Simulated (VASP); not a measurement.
# VSe2 in VASP: single point with PBE+D3(BJ)

Aim: the single point of VSe2 with PBE+D3(BJ).

Everything below comes from runs of VASP 6.6.1. Logs are shortened: lines on timing, memory, paths and dates and some standing lists are left out, and cuts for length are marked.

### Step 1. The cell of the first run

The cell holds a slab with vacuum, 6 atoms: a = 3.355 Å, b = 3.355 Å, c = 42.202 Å, α = 90.00°, β = 90.00°, γ = 120.00°.

### Step 2. Single point, PBE+D3(BJ), collinear spin, ferromagnetic start

Input file INCAR:

```
SYSTEM = VSe2
PREC = Accurate
ENCUT = 400
EDIFF = 1E-6
ISMEAR = 0
SIGMA = 0.05
LREAL = .FALSE.
LASPH = .TRUE.
NELM = 200
ALGO = Normal
ISIF = 2
LWAVE = .FALSE.
LCHARG = .FALSE.
ISPIN = 2
MAGMOM = 0 0 0 0 1 1
LORBIT = 11
LMAXMIX = 4
LDIPOL = .TRUE.
IDIPOL = 3
DIPOL = 0.5 0.5 0.455
GGA = PE
IVDW = 12
NBANDS = 38
GGA_COMPAT = .FALSE.
NELMDL = -8
```

Input file KPOINTS:

```
Automatic mesh
0
G
  12 12 1
  0 0 0
```

Input file POSCAR:

```
VSe2
1.0
    3.3550000002      0.0000000000      0.0000000000
   -1.6775000001      2.9055152298      0.0000000000
    0.0000000000      0.0000000000     42.2020000004
Se V
4 2
Direct
    0.6666666667      0.3333333333      0.3479339168
    0.3333333333      0.6666666667      0.4217377341
    0.6666666667      0.3333333333      0.4882191399
    0.3333333333      0.6666666667      0.5620229573
    0.0000000000      0.0000000000      0.3851143203
    0.0000000000      0.0000000000      0.5248425538
```

Potentials or basis: VASP PAW PBE potentials, release 64 (Se, V_sv).

The run is started by

```bash
> cat potpaw_PBE.64/Se/POTCAR potpaw_PBE.64/V_sv/POTCAR > POTCAR
> mpirun -np 1 vasp_std > vasp.out
```

OUTCAR:

```text
SYSTEM = VSe2
   PREC = Accurate
   ENCUT = 400
   EDIFF = 1E-6
   ISMEAR = 0
   LREAL = .FALSE.
   LASPH = .TRUE.
   NELM = 200
   ISIF = 2
   ISPIN = 2
   LORBIT = 11
   GGA = PE
   IVDW = 12
   NELMDL = -8
 IVDW          = 12

 ion  position               nearest neighbor table
   1  0.667  0.333  0.348-   5 2.49   5 2.49   5 2.49
   2  0.333  0.667  0.422-   5 2.48   5 2.48   5 2.48
   3  0.667  0.333  0.488-   6 2.48   6 2.48   6 2.48
   4  0.333  0.667  0.562-   6 2.49   6 2.49   6 2.49
   5  0.000  0.000  0.385-   2 2.48   2 2.48   2 2.48   1 2.49   1 2.49   1 2.49
   6  0.000  0.000  0.525-   3 2.48   3 2.48   3 2.48   4 2.49   4 2.49   4 2.49

  LATTYP: Found a hexagonal cell.
 ALAT       =     3.3550000002
 C/A-ratio  =    12.5788375553

  Lattice vectors:

 A1 = (   3.3550000002,   0.0000000000,   0.0000000000)
 A2 = (  -1.6775000001,   2.9055152298,   0.0000000000)
 A3 = (   0.0000000000,   0.0000000000,  42.2020000004)

Analysis of symmetry for initial positions (statically):
=====================================================================
 Subroutine PRICEL returns:
 Original cell was already a primitive cell.

 Routine SETGRP: Setting up the symmetry group for a
 hexagonal supercell.

 Subroutine GETGRP returns: Found 12 space group operations
 (whereof  6 operations were pure point group operations)
 out of a pool of 24 trial point group operations.

The static configuration has the point symmetry C_3v.
 The point group associated with its full space group is D_3d.

Analysis of symmetry for dynamics (positions and initial velocities):
=====================================================================
 Subroutine PRICEL returns:
 Original cell was already a primitive cell.

 Routine SETGRP: Setting up the symmetry group for a
 hexagonal supercell.

 Subroutine GETGRP returns: Found 12 space group operations
 (whereof  6 operations were pure point group operations)
 out of a pool of 24 trial point group operations.

The dynamic configuration has the point symmetry C_3v.
 The point group associated with its full space group is D_3d.

Analysis of structural, dynamic, and magnetic symmetry:
=====================================================================
 Subroutine PRICEL returns:
 Original cell was already a primitive cell.

 Routine SETGRP: Setting up the symmetry group for a
 hexagonal supercell.

 Subroutine GETGRP returns: Found 12 space group operations
 (whereof  6 operations were pure point group operations)
 out of a pool of 24 trial point group operations.

The overall configuration has the point symmetry C_3v.
 The point group associated with its full space group is D_3d.

 Subroutine INISYM returns: Found 12 space group operations
 (whereof  6 operations are pure point group operations),
 and found     1 'primitive' translations

----------------------------------------------------------------------------------------

                                     Primitive cell

  volume of cell :     411.3852

  direct lattice vectors                    reciprocal lattice vectors
     3.355000000  0.000000000  0.000000000     0.298062593  0.172086518  0.000000000
    -1.677500000  2.905515230  0.000000000     0.000000000  0.344173037  0.000000000
     0.000000000  0.000000000 42.202000000     0.000000000  0.000000000  0.023695559

  length of vectors
     3.355000000  3.355000000 42.202000000     0.344173037  0.344173037  0.023695559

  position of ions in fractional coordinates (direct lattice)
     0.666666667  0.333333333  0.347933917
     0.333333333  0.666666667  0.421737734
     0.666666667  0.333333333  0.488219140
     0.333333333  0.666666667  0.562022957
     0.000000000  0.000000000  0.385114320
     0.000000000  0.000000000  0.524842554

  ion indices of the primitive-cell ions
   primitive index   ion index
                 1           1
                 2           2
                 3           3
                 4           4
                 5           5
                 6           6

----------------------------------------------------------------------------------------

 KPOINTS: Automatic mesh
[... 48 lines left out ...]
   dimension x,y,z NGXF=    48 NGYF=   48 NGZF=  560
   ions per type =               4   2
   NGX,Y,Z   is equivalent  to a cutoff of  11.89, 11.89, 11.03 a.u.
   NGXF,Y,Z  is equivalent  to a cutoff of  23.78, 23.78, 22.06 a.u.
 SYSTEM =  VSe2
   PREC   = accura    normal or accurate (medium, high low for compatibility)
   ISTART =      0    job   : 0-new  1-cont  2-samecut
   ICHARG =      2    charge: 1-file 2-atom 10-const
   ISPIN  =      2    spin polarized calculation?
   LNONCOLLINEAR =      F non collinear calculations
   LSORBIT =      F    spin-orbit coupling
   LASPH  =      T    aspherical Exc in radial PAW
   ENCUT  =  400.0 eV  29.40 Ry    5.42 a.u.   5.47  5.47 68.82*2*pi/ulx,y,z
   NELM   =    200;   NELMIN=  2; NELMDL= -8     # of ELM steps
   EDIFF  = 0.1E-05   stopping-criterion for ELM
   LREAL  =      F    real-space projection
   EDIFFG = 0.1E-04   stopping-criterion for IOM
   NSW    =      0    number of steps for IOM
   IBRION =     -1    ionic relax: 0-MD 1-quasi-New 2-CG
   NFREE  =      0    steps in history (QN), initial steepest desc. (CG)
   ISIF   =      2    stress and relaxation
   ISYM   =      2    0-nonsym 1-usesym 2-fastsym
   POTIM  = 0.5000    time-step for ionic-motion
   TEBEG  =    0.0;   TEEND  =   0.0 temperature during run
   PSTRESS=    0.0 pullay stress
   NELECT =      50.0000    total number of electrons
   NUPDOWN=      -1.0000    fix difference up-down
   EMIN   =  10.00;   EMAX   =-10.00  energy-range for DOS
   EFERMI =   0.00;   METHOD = LEGACY
   ISMEAR =     0;   SIGMA  =   0.05  broadening in eV -4-tet -1-fermi 0-gaus
   EFERMI_NEDOS =   21; number of points for ismear=-14 and -15
   IALGO  =     38    algorithm
   IMIX   =      4    mixing-type and parameters
     AMIX     =   0.40;   BMIX     =  1.00
     AMIX_MAG =   1.60;   BMIX_MAG =  1.00
  volume/ion in A,a.u.               =      68.56       462.69
  Fermi-wavevector in a.u.,A,eV,Ry     =   0.810927  1.532430  8.947233  0.657603
  Thomas-Fermi vector in A             =   1.920193
   LORBIT       =     11    0 simple, 1 ext, 2 COOP (PROOUT), +10 PAW based schemes
   GGA     = PE    functional components
   LHFCALC =     F    Hartree Fock is set to
   AEXX    =    0.0000 exact exchange contribution
   IVDW    =    12    specifies the selected vdW correction
   LEPSILON=     F    determine dielectric tensor
   LRPA    =     F    only Hartree local field effects (RPA)
 spin polarized calculation
 Gauss-broadening in eV      SIGMA  =   0.05
  energy-cutoff  :      400.00
  volume of cell :      411.39
 maximum number of plane-waves:      7613
 NGX is ok and might be reduce to    24
   NGX = 11   NGY = 11   NGZ =137

 dipolmoment           0.000000      0.000000     -0.000001 electrons x Angstroem

 number of electron      50.0000014 magnetization       1.2120757

 dipolmoment           0.000000      0.000000      0.000000 electrons x Angstroem

 Free energy of the ion-electron system (eV)
  ---------------------------------------------------
  ext. energy  EPLUGINS =         0.00000000
  ---------------------------------------------------
  free energy    TOTEN  =       -36.11224566 eV

  energy without entropy =      -36.10958019  energy(sigma->0) =      -36.11091292

 E-fermi :  -1.9764     XC(G=0):  -3.2864

 val. band max:       -2.0173529572   @ k =   0.3333   0.0833   0.0000
 cond. band min:      -1.9393189517   @ k =   0.2500   0.0000   0.0000
 fundamental gap:      0.0780340055
 Fermi energy:        -1.9763695667

 spin component 1

 k-point     1 :       0.0000    0.0000    0.0000
  band No.  band energies     occupation
      1     -67.0335      1.00000
      2     -67.0334      1.00000
      3     -40.8855      1.00000
      4     -40.8855      1.00000
      5     -40.8855      1.00000
      6     -40.8855      1.00000
[... 749 lines left out ...]
     36       4.9746      0.00000
     37       4.9746      0.00000
 Fermi energy:        -1.9763695667

 spin component 2

 k-point     1 :       0.0000    0.0000    0.0000
  band No.  band energies     occupation
      1     -66.3869      1.00000
      2     -66.3868      1.00000
      3     -40.2601      1.00000
      4     -40.2601      1.00000
      5     -40.2601      1.00000
      6     -40.2601      1.00000
[... 749 lines left out ...]
     36       5.1254      0.00000
     37       5.1264      0.00000
 [bands above 37 left out]

------------------------ aborting loop because EDIFF is reached ----------------------------------------

 vacuum level on the upper side and lower side of the slab       (xc-potential included)        -0.124        -0.125

 Edisp (eV)   -2.30477

 E8    (eV) :    -1.0231

  FORCE on cell =-STRESS in cart. coord.  units (eV):
  Direction    XX          YY          ZZ          XY          YZ          ZX
  --------------------------------------------------------------------------------------
  -------------------------------------------------------------------------------------
  Total      -2.03060    -2.03060    -0.13995    -0.00000     0.00000     0.00000
  in kB      -7.90835    -7.90835    -0.54506    -0.00000     0.00000     0.00000
  external pressure =       -5.45 kB  Pullay stress =        0.00 kB

 VOLUME and BASIS-vectors are now :
 -----------------------------------------------------------------------------
  energy-cutoff  :      400.00
  volume of cell :      411.39
      direct lattice vectors                 reciprocal lattice vectors
     3.355000000  0.000000000  0.000000000     0.298062593  0.172086518  0.000000000
    -1.677500000  2.905515230  0.000000000     0.000000000  0.344173037  0.000000000
     0.000000000  0.000000000 42.202000000     0.000000000  0.000000000  0.023695559

 POSITION                                       TOTAL-FORCE (eV/Angst)
 -----------------------------------------------------------------------------------
      1.67750      0.96851     14.68351        -0.000000     -0.000000     -0.026727
     -0.00000      1.93701     17.79818        -0.000000      0.000000      0.027349
      1.67750      0.96851     20.60382         0.000000     -0.000000     -0.027349
     -0.00000      1.93701     23.71849         0.000000     -0.000000      0.026727
      0.00000      0.00000     16.25259         0.000000     -0.000000     -0.000140
      0.00000      0.00000     22.14941        -0.000000      0.000000      0.000140
 -----------------------------------------------------------------------------------
    total drift:                               -0.000000     -0.000000      0.000054

  FREE ENERGIE OF THE ION-ELECTRON SYSTEM (eV)
  ---------------------------------------------------
  free  energy   TOTEN  =       -38.4170188060 eV

  energy  without entropy=      -38.4143533310  energy(sigma->0) =      -38.41568607

 vacuum level on the upper side and lower side of the slab         2.931         2.930

 total charge

# of ion       s       p       d       tot
------------------------------------------
    1        1.480   2.318   0.047   3.846
    2        1.482   2.324   0.053   3.859
    3        1.482   2.324   0.053   3.859
    4        1.480   2.318   0.047   3.846
    5        2.240   6.213   3.028  11.481
    6        2.240   6.213   3.028  11.481
--------------------------------------------------
tot         10.404  21.711   6.257  38.372

 magnetization (x)

# of ion       s       p       d       tot
------------------------------------------
    1       -0.001  -0.050   0.003  -0.048
    2       -0.000  -0.042   0.004  -0.038
    3       -0.000  -0.042   0.004  -0.038
    4       -0.001  -0.050   0.003  -0.048
    5        0.009   0.005   0.632   0.646
    6        0.009   0.005   0.632   0.646
--------------------------------------------------
tot          0.015  -0.174   1.277   1.119
```

Wall time 24 min (1 thread of Intel Xeon 8259CL, shared host); peak memory 0.69 GiB.

Results:

- Free energy: -38.4170 eV
- Largest force: 0.027 eV/Å
- Net moment: 1.21 μB per cell
- Site moments: Se -0.05, -0.04 (each value once); V +0.65 μB
- Valence electrons inside the program's atomic spheres: Se 3.85, 3.86 (each value once); V 11.48
- Dispersion energy per atom: -0.384 eV

Forces in eV/Å, atoms in the order of the input:
```
Se   0.000  0.000 -0.027
Se   0.000  0.000  0.027
Se   0.000  0.000 -0.027
Se   0.000  0.000  0.027
V    0.000  0.000  0.000
V    0.000  0.000  0.000
```
